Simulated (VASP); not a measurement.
# Nb3Te2Mo (P-6m2) in VASP: single point with PBE

Aim: the single point of Nb3Te2Mo with PBE.

Program: VASP 6.6.1. These are calculated values, not measurements. Logs are shortened: lines on timing, memory, paths and dates and some standing lists are left out, and cuts for length are marked.

**1. The cell of the first run**

The structure is hexagonal, space group P-6m2 (No. 187). Conventional cell: a = 4.606 Å, b = 4.606 Å, c = 6.611 Å, α = 90.00°, β = 90.00°, γ = 120.00°. Within 3.5 Å of Nb (site symmetry -6m2) lie 3 Nb at 2.66 Å and 6 Te at 3.14 Å and 2 Mo at 3.31 Å. Within 3.5 Å of Nb (site symmetry -6m2) lie 3 Mo at 2.66 Å and 6 Te at 3.12 Å and 2 Nb at 3.31 Å. Nb (site symmetry -6m2) has 5 Nb at 2.66 to 3.31 Å and 6 Te at 3.14 Å within 3.5 Å. Te (site symmetry 3m) has 3 Mo at 3.12 Å and 9 Nb at 3.12 to 3.14 Å and 2 Te at 3.28 to 3.33 Å within 4.1 Å. Mo (site symmetry -6m2) has 5 Nb at 2.66 to 3.31 Å and 6 Te at 3.12 Å within 3.5 Å.

The cell was generated, and may not be a known phase.

**2. Single point, PBE**

INCAR reads:

```
  ALGO = Normal
  EDIFF = 1E-6
  ENCUT = 500
  GGA = PE
  GGA_COMPAT = F
  ISIF = 2
  ISMEAR = 0
  LASPH = T
  LCHARG = T
  LELF = T
  LREAL = F
  LVHAR = T
  LWAVE = F
  NBANDS = 42
  NELM = 120
  PREC = Accurate
  SIGMA = 0.2
```

KPOINTS reads:

```
k-points
0
Gamma
  4 4 2
```

POSCAR reads:

```
Nb3Te2Mo
1.0
    4.6062028730      0.0000000000      0.0000000000
   -2.3031014365      3.9890887030      0.0000000000
    0.0000000000      0.0000000000      6.6110879494
Nb Te Mo
3 2 1
Direct
    0.6666666667      0.3333333333      0.0000000000
    0.0000000000      0.0000000000      0.5000000000
    0.0000000000      0.0000000000      0.0000000000
    0.3333333333      0.6666666667      0.7479498996
    0.3333333333      0.6666666667      0.2520501004
    0.6666666667      0.3333333333      0.5000000000
```

Potentials or basis: VASP PAW PBE potentials, release 64 (Nb_sv, Te, Mo_sv).

Run with:

```console
cat potpaw_PBE.64/Nb_sv/POTCAR potpaw_PBE.64/Te/POTCAR potpaw_PBE.64/Mo_sv/POTCAR > POTCAR
mpirun -np 1 vasp_std > vasp.out
```

OUTCAR:

```text
EDIFF = 1E-6
   ENCUT = 500
   GGA = PE
   ISIF = 2
   ISMEAR = 0
   LASPH = T
   LREAL = F
   NELM = 120
   PREC = Accurate

 ion  position               nearest neighbor table
   1  0.667  0.333  0.000-   3 2.66   3 2.66   3 2.66   5 3.14   4 3.14   5 3.14   4 3.14   5 3.14
                             4 3.14
   2  0.000  0.000  0.500-   6 2.66   6 2.66   6 2.66   4 3.12   5 3.12   4 3.12   5 3.12   4 3.12
                             5 3.12
   3  0.000  0.000  0.000-   1 2.66   1 2.66   1 2.66   5 3.14   4 3.14   4 3.14   5 3.14   4 3.14
                             5 3.14
   4  0.333  0.667  0.748-   6 3.12   2 3.12   6 3.12   2 3.12   2 3.12   6 3.12   1 3.14   1 3.14
                             3 3.14   3 3.14   3 3.14   1 3.14   5 3.28   5 3.33
   5  0.333  0.667  0.252-   6 3.12   2 3.12   6 3.12   2 3.12   2 3.12   6 3.12   1 3.14   1 3.14
                             3 3.14   3 3.14   3 3.14   1 3.14   4 3.28   4 3.33
   6  0.667  0.333  0.500-   2 2.66   2 2.66   2 2.66   5 3.12   4 3.12   5 3.12   4 3.12   5 3.12
                             4 3.12

  LATTYP: Found a hexagonal cell.
 ALAT       =     4.6062028730
 C/A-ratio  =     1.4352576584

  Lattice vectors:

 A1 = (   4.6062028730,   0.0000000000,   0.0000000000)
 A2 = (  -2.3031014365,   3.9890887030,   0.0000000000)
 A3 = (   0.0000000000,   0.0000000000,   6.6110879494)

Analysis of symmetry for initial positions (statically):
=====================================================================
 Subroutine PRICEL returns:
 Original cell was already a primitive cell.

 Routine SETGRP: Setting up the symmetry group for a
 hexagonal supercell.

 Subroutine GETGRP returns: Found 12 space group operations
 (whereof 12 operations were pure point group operations)
 out of a pool of 24 trial point group operations.

The static configuration has the point symmetry D_3h.

Analysis of symmetry for dynamics (positions and initial velocities):
=====================================================================
 Subroutine PRICEL returns:
 Original cell was already a primitive cell.

 Routine SETGRP: Setting up the symmetry group for a
 hexagonal supercell.

 Subroutine GETGRP returns: Found 12 space group operations
 (whereof 12 operations were pure point group operations)
 out of a pool of 24 trial point group operations.

The dynamic configuration has the point symmetry D_3h.

 Subroutine INISYM returns: Found 12 space group operations
[... 90 lines left out ...]
   EDIFFG = 0.1E-04   stopping-criterion for IOM
   NSW    =      0    number of steps for IOM
   IBRION =     -1    ionic relax: 0-MD 1-quasi-New 2-CG
   NFREE  =      0    steps in history (QN), initial steepest desc. (CG)
   ISIF   =      2    stress and relaxation
   ISYM   =      2    0-nonsym 1-usesym 2-fastsym
   POTIM  = 0.5000    time-step for ionic-motion
   TEBEG  =    0.0;   TEEND  =   0.0 temperature during run
   PSTRESS=    0.0 pullay stress
   NELECT =      65.0000    total number of electrons
   NUPDOWN=      -1.0000    fix difference up-down
   EMIN   =  10.00;   EMAX   =-10.00  energy-range for DOS
   EFERMI =   0.00;   METHOD = LEGACY
   ISMEAR =     0;   SIGMA  =   0.20  broadening in eV -4-tet -1-fermi 0-gaus
   EFERMI_NEDOS =   21; number of points for ismear=-14 and -15
   IALGO  =     38    algorithm
   IMIX   =      4    mixing-type and parameters
     AMIX     =   0.40;   BMIX     =  1.00
     AMIX_MAG =   1.60;   BMIX_MAG =  1.00
  volume/ion in A,a.u.               =      20.25       136.63
  Fermi-wavevector in a.u.,A,eV,Ry     =   1.329075  2.511587 24.033869  1.766440
  Thomas-Fermi vector in A             =   2.458264
   LORBIT       =      0    0 simple, 1 ext, 2 COOP (PROOUT), +10 PAW based schemes
   GGA     = PE    functional components
   LHFCALC =     F    Hartree Fock is set to
   AEXX    =    0.0000 exact exchange contribution
   IVDW    =     0    specifies the selected vdW correction
   LEPSILON=     F    determine dielectric tensor
   LRPA    =     F    only Hartree local field effects (RPA)
 non-spin polarized calculation
 Gauss-broadening in eV      SIGMA  =   0.20
  energy-cutoff  :      500.00
  volume of cell :      121.48
 maximum number of plane-waves:      3115
 NGX is ok and might be reduce to    36

 number of electron      64.9999997 magnetization

 Free energy of the ion-electron system (eV)
  ---------------------------------------------------
  ext. energy  EPLUGINS =         0.00000000
  ---------------------------------------------------
  free energy    TOTEN  =       -44.28879015 eV

  energy without entropy =      -44.15248893  energy(sigma->0) =      -44.22063954

 E-fermi :  11.1362     XC(G=0): -11.7632

 val. band max:       11.1052497023   @ k =   0.2500   0.0000   0.5000
 cond. band min:      11.1386572878   @ k =   0.2500   0.2500   0.5000
 fundamental gap:      0.0334075855
 Fermi energy:        11.1362214985

 k-point     1 :       0.0000    0.0000    0.0000
  band No.  band energies     occupation
      1     -49.3926      2.00000
      2     -43.7404      2.00000
      3     -43.6902      2.00000
      4     -43.3923      2.00000
      5     -23.5964      2.00000
      6     -23.5671      2.00000
[... 349 lines left out ...]
     41      13.3543      0.00000
     42      13.8112      0.00000

------------------------ aborting loop because EDIFF is reached ----------------------------------------

  FORCE on cell =-STRESS in cart. coord.  units (eV):
  Direction    XX          YY          ZZ          XY          YZ          ZX
  --------------------------------------------------------------------------------------
  -------------------------------------------------------------------------------------
  Total       -0.1388997     -0.1388997     -0.4809441      0.0000000      0.0000000      0.0000000
  in kB       -1.8319868     -1.8319868     -6.3433030      0.0000000      0.0000000      0.0000000
  external PRESSURE =      -3.3357589 kB  Pullay stress =       0.0000000 kB

 VOLUME and BASIS-vectors are now :
 -----------------------------------------------------------------------------
  energy-cutoff  :      500.00
  volume of cell :      121.48
      direct lattice vectors                 reciprocal lattice vectors
     4.606202873  0.000000000  0.000000000     0.217098558  0.125341911  0.000000000
    -2.303101436  3.989088703  0.000000000     0.000000000  0.250683821  0.000000000
     0.000000000  0.000000000  6.611087949     0.000000000  0.000000000  0.151261034

 POSITION                                       TOTAL-FORCE (eV/Angst)
 -----------------------------------------------------------------------------------
      2.30310      1.32970      0.00000         0.000000     -0.000000      0.000000
      0.00000      0.00000      3.30554        -0.000000     -0.000000      0.000000
      0.00000      0.00000      0.00000         0.000000     -0.000000      0.000000
     -0.00000      2.65939      4.94476         0.000000      0.000000      0.004327
     -0.00000      2.65939      1.66633         0.000000      0.000000     -0.004327
      2.30310      1.32970      3.30554        -0.000000     -0.000000      0.000000
 -----------------------------------------------------------------------------------
    total drift:                               -0.000001      0.000000      0.000000

  FREE ENERGIE OF THE ION-ELECTRON SYSTEM (eV)
  ---------------------------------------------------
  free  energy   TOTEN  =       -44.2887901465 eV

  energy  without entropy=      -44.1524889276  energy(sigma->0) =      -44.22063954
```

OSZICAR:

```text
N       E                     dE             d eps       ncg     rms          rms(c)
DAV:   1     0.720207377705E+03    0.72021E+03   -0.33552E+04   672   0.147E+03
DAV:   2     0.821857976941E+01   -0.71199E+03   -0.68861E+03   828   0.554E+02
DAV:   3    -0.411817950284E+02   -0.49400E+02   -0.47007E+02  1104   0.114E+02
DAV:   4    -0.450415367455E+02   -0.38597E+01   -0.37600E+01  1160   0.268E+01
DAV:   5    -0.452011068467E+02   -0.15957E+00   -0.15762E+00  1054   0.542E+00    0.201E+01
DAV:   6    -0.445043001354E+02    0.69681E+00   -0.20770E+00  1070   0.893E+00    0.108E+01
DAV:   7    -0.450336498123E+02   -0.52935E+00   -0.48657E+00  1056   0.103E+01    0.626E+00
DAV:   8    -0.442841860280E+02    0.74946E+00   -0.23879E+00  1142   0.638E+00    0.261E+00
DAV:   9    -0.443142907978E+02   -0.30105E-01   -0.21156E-01  1016   0.266E+00    0.200E+00
DAV:  10    -0.442927727064E+02    0.21518E-01   -0.91466E-02   976   0.171E+00    0.119E+00
DAV:  11    -0.442941758006E+02   -0.14031E-02   -0.50916E-02  1096   0.138E+00    0.572E-01
DAV:  12    -0.442890311895E+02    0.51446E-02   -0.24855E-02  1056   0.114E+00    0.227E-01
DAV:  13    -0.442888025973E+02    0.22859E-03   -0.16967E-03   992   0.298E-01    0.481E-02
DAV:  14    -0.442887892809E+02    0.13316E-04   -0.18608E-04  1160   0.810E-02    0.441E-02
DAV:  15    -0.442887893391E+02   -0.58256E-07   -0.17514E-05  1080   0.299E-02    0.126E-02
DAV:  16    -0.442887901465E+02   -0.80731E-06   -0.14200E-06   612   0.938E-03
   1 F= -.44288790E+02 E0= -.44220640E+02  d E =-.136301E+00
```

stdout:

```text
POSCAR found type information on POSCAR NbTeMo
 POSCAR found :  3 types and       6 ions
 scaLAPACK will be used
 LDA part: xc-table for (Slater+PW92), standard interpolation
 POSCAR, INCAR and KPOINTS ok, starting setup
 FFT: planning ... GRIDC
 FFT: planning ... GRID_SOFT
 FFT: planning ... GRID
 WAVECAR not read
 entering main loop
```

Wall time 50 s (1 thread of Intel Xeon (Emerald Rapids), shared host); peak memory 0.26 GiB.

What came out:

- Free energy: -44.2888 eV
- Pressure: -0.3 GPa
- Largest force: 0.004 eV/Å
- Band gap on the k mesh: zero (an odd number of electrons rules out a gap without spin polarisation)

Forces on the atoms (eV/Å):
```
Nb   0.000  0.000  0.000
Nb   0.000  0.000  0.000
Nb   0.000  0.000  0.000
Te   0.000  0.000  0.004
Te   0.000  0.000 -0.004
Mo   0.000  0.000  0.000
```

Caveat: the k points lie up to 0.48 Å⁻¹ apart, too coarse for converged energies and pressures of a metal; spin-orbit coupling is left out, which moves the levels of the heavy elements.

The gap in the log of VASP goes by the Fermi energy; the results here count the filled bands.